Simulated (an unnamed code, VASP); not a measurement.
## Pt in VASP and in the unnamed code

```
Pt
1.0
     0.00000    1.89331    1.89331
     1.89331    0.00000    1.89331
     1.89331    1.89331    0.00000
Pt
1
Direct
  0.00000 0.00000 0.00000
```

Alike in both runs: task single point; functional LDA; k mesh 23 × 23 × 23; occupations fermi-dirac, width 0.05 eV; collinear spin.

|  | VASP | unnamed code |
| --- | --- | --- |
| version | VASP 6.6.1 | unnamed code |
| potentials or method | VASP PAW LDA potentials, release 64 (Pt), cutoff 520 eV | plane waves (420 eV) with PAW, scalar-relativistic |
| valence electrons in the cell | 10 | 18 |

```csv
,VASP,unnamed code,unnamed code less VASP
net moment per atom (μB),0.00,0.00,-0.001
```

LDA's correlation is that of Perdew and Zunger in VASP and of Perdew and Wang (1992) in the unnamed code. VASP's potentials hold 10 valence electrons a cell and the unnamed code's 18, so a difference there can come from the potentials and not from the codes. The unnamed code's warnings: seeded moment not kept.

Neither program's run includes spin-orbit coupling.
